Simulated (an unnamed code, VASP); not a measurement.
**Two plane-wave programs on Y**

Contents of INCAR:

```
PREC = Accurate ; ENCUT = 500
EDIFF = 1E-6 ; ISMEAR = 0
SIGMA = 0.1 ; LREAL = F
LASPH = T ; NELM = 120
ALGO = Normal ; ISIF = 2
LWAVE = F ; LCHARG = F
GGA = PE ; NBANDS = 30
GGA_COMPAT = F
```

KPOINTS

```
regular mesh
0
Gamma
  18 18 6
```

Contents of POSCAR:

```
Y
1.0
    3.5982311589      0.0000000000      0.0000000000
   -1.7991155795      3.1161595923      0.0000000000
    0.0000000000      0.0000000000     11.5835726703
Y
4
Direct
    0.0000000000      0.0000000000      0.0000000000
    0.3333333333      0.6666666667      0.2500000000
    0.0000000000      0.0000000000      0.5000000000
    0.6666666667      0.3333333333      0.7500000000
```

Input for the unnamed code:

```yaml
crystal:
  lattice:
    - [3.5982311435, 0.0, 0.0]
    - [-1.7991155718, 3.116159579, 0.0]
    - [0.0, 0.0, 11.5835727604]
  atoms:
    - { symbol: "Y", position: [0.0, 0.0, 0.0] }
    - { symbol: "Y", position: [0.3333333333, 0.6666666667, 0.25] }
    - { symbol: "Y", position: [0.0, 0.0, 0.5] }
    - { symbol: "Y", position: [0.6666666667, 0.3333333333, 0.75] }
basis:
  ecutwfc: 420
kpoints:
  mp_grid: { grid: [18, 18, 6] }
hamiltonian:
  xc: pbe
scf:
  occupations: { method: gaussian, width: 0.1 }
output:
  forces: true
  stress: true
  eigenvalues: true
```

Alike in both runs: task single point; functional PBE; k mesh 18 × 18 × 6; occupations gaussian, width 0.1 eV; no spin polarisation.

|  | VASP | unnamed code |
| --- | --- | --- |
| version | VASP 6.6.1 | unnamed code |
| potentials or method | VASP PAW PBE potentials, release 64 (Y_sv) | scalar-relativistic, plane waves, PAW |
| plane-wave cutoff (eV) | 500 | 420 |
| valence electrons in the cell | 44 | 44 |

```tsv
	VASP	unnamed code	unnamed code less VASP
gap on the k mesh at the Fermi level (eV)	none	none	-
pressure (GPa)	-0.1	0.0	+0.12
traceless stress, the component that is largest in VASP (GPa)	-0.05	-0.05	-0.004
```

A gap of «none» marks a metal or a gap that the smearing closes.

Cost of the runs:

- unnamed code: 11 s of wall time on 1 thread of an Intel Xeon 6975P-C (Granite Rapids), started by `dft run input.yaml --threads 1 --pin off --max-ram 2560MiB --backend cpu --events-out ev --progress --plain --runs-dir out`.

Each time is that of a single run on a shared host, so it is rough. A time includes anything else that the run computed. The unnamed code was a development build.
